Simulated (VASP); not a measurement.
The system is MgW.

```
Mg W
1.0
     1.62358   -2.20324    0.00000
     1.62358    2.20324    0.00000
     0.00000    0.00000    4.79425
Mg W
1 1
Cartesian
  1.6236 0.0000 2.3971
  0.0000 0.0000 0.0000
```

| Item | Value |
| --- | --- |
| Program | VASP 6.6.1 |
| Task | relaxation of cell and atoms |
| Functional | PBE |
| Potentials or basis | VASP PAW PBE potentials, release 64 (Mg, W_sv) |
| Cutoff | 600 eV |
| k mesh | 18 × 18 × 10 |
| Occupations | gaussian, width 0.1 eV |
| Spin | no spin polarisation |

At the start: pressure -0.2 GPa; volume 17.15 Å³/atom.

Question: How do energy, volume and symmetry change on relaxing?

Answer: Over 8 steps the energy falls by 5.8 meV/atom and the volume is 17.11 Å³/atom (-0.2 %); space group Cmmm (No. 65, to 0.1 Å) before and after.

The path:
| step | energy change (eV) | largest force (eV/Å) | pressure (GPa) | volume (Å³) |
| --- | --- | --- | --- | --- |
| 1 | 0.0000 | 0.0000 | -0.15 | 34.30 |
| 2 | -0.0042 | 0.0000 | 0.27 | 34.22 |
| 3 | -0.0060 | 0.0000 | 0.80 | 34.12 |
| 4 | -0.0083 | 0.0000 | 0.33 | 34.21 |
| 5 | -0.0107 | 0.0000 | -0.72 | 34.42 |
| 6 | -0.0107 | 0.0000 | -0.80 | 34.44 |
| 7 | -0.0115 | 0.0000 | -0.29 | 34.29 |
| 8 | -0.0116 | 0.0000 | 0.01 | 34.21 |

Final structure:
```
Mg W
1.0
     1.69049   -2.13702    0.00000
     1.69049    2.13702    0.00000
     0.00000    0.00000    4.73541
Mg W
1 1
Direct
  0.50000 0.50000 0.50000
  0.00000 0.00000 0.00000
```

The PBE cell relaxation behind this (2 atoms in its input) took 17 min on one MPI rank of virtual AMD Turin. Command: `mpirun -np 1 vasp_std > vasp.out`. The host was shared, so the time is rough.
